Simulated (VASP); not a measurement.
Crystal: SiO2.

```
CELL_PARAMETERS angstrom
-2.38858 2.41461 3.76976
2.37049 -2.34789 3.71597
2.42111 2.38041 -3.72745
ATOMIC_POSITIONS crystal
Si 0.96925 0.99777 0.99925
Si 0.72661 0.28977 0.53905
O 0.95001 0.63833 0.84845
O 0.36643 0.23309 0.36250
O 0.73752 0.12181 0.13937
O 0.88227 0.01968 0.64493
```

Program: VASP 6.6.1. Alike in all runs: task single point; level PBEsol; potentials or basis VASP PAW PBE potentials, release 64 (Si, O); no spin polarisation; cell as given; cutoff (eV) 520; smearing gaussian 0.02 eV. Hardware: 1 thread of Intel(R) Xeon(R) Platinum 8488C (Sapphire Rapids) (shared host).

Problem. Order these runs on this cell by their wall time, lowest first.
A. k mesh 6 × 6 × 8
B. k mesh 2 × 2 × 4
C. k mesh 4 × 4 × 4
D. k mesh 1 × 1 × 1

Solution. D (9.3 s), B (32 s), C (87 s), A (340 s).

Caveats: some runs use coarse meshes.
